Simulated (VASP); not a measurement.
# Ni: single point with PBE

The system is Ni.

```xyz
1
Lattice="0.0000 1.8210 1.8210 1.8210 0.0000 1.8210 1.8210 1.8210 0.0000" Properties=species:S:1:pos:R:3 pbc="T T T"
Ni    0.0000    0.0000    0.0000
```

This cell differs from its parent crystal: strain +0.030 along x and y, +0.030 along z.

- Program: VASP 6.6.1
- Task: single point
- Functional: PBE
- Potentials or basis: VASP PAW PBE potentials, release 64 (Ni)
- Cutoff: 520 eV
- k mesh: 22 × 22 × 22
- Occupations: gaussian, width 0.15 eV
- Spin: collinear spin, ferromagnetic start
- Starting moments: [0.81] μB

```
Pressure                                              : -15.6 GPa
Net moment                                            : 0.65 μB per cell
Site moments                                          : Ni +0.68 μB
Valence electrons inside the program's atomic spheres : Ni 9.14
```

Levels at points of the mesh, in eV from the Fermi level:
Spin up:
| k point | band 1 | band 2 | band 3 | band 4 | band 5 | band 6 | band 7 | band 8 | band 9 | band 10 |
| --- | --- | --- | --- | --- | --- | --- | --- | --- | --- | --- |
| (0.00, 0.00, 0.00) | -8.31 | -2.21 | -2.21 | -2.21 | -1.19 | -1.19 | 22.83 | 25.89 | 25.89 | 25.89 |
| (0.50, 0.00, 0.00) | -4.31 | -2.18 | -2.18 | -0.64 | -0.64 | -0.10 | 4.95 | 21.38 | 22.90 | 22.90 |
| (0.50, 0.50, 0.00) | -4.08 | -3.70 | -0.58 | -0.54 | -0.54 | 2.40 | 8.32 | 13.88 | 13.88 | 18.46 |
Spin down:
| k point | band 3 | band 4 | band 5 | band 6 | band 7 | band 8 |
| --- | --- | --- | --- | --- | --- | --- |
| (0.00, 0.00, 0.00) | -1.42 | -1.42 | -0.58 | -0.58 | 22.64 | 25.88 |
| (0.50, 0.00, 0.00) | -1.53 | -0.18 | 0.14 | 0.14 | 5.38 | 21.21 |
| (0.50, 0.50, 0.00) | 0.05 | 0.35 | 0.35 | 2.34 | 8.56 | 13.88 |

It took 2.2 min on 1 thread of Oxide Virtual Turin-like Processor, on a shared host, peak memory 0.17 GiB.

Caveat: the cell differs from its parent crystal (strain +0.030 along x and y, +0.030 along z); the cell stands under tension.
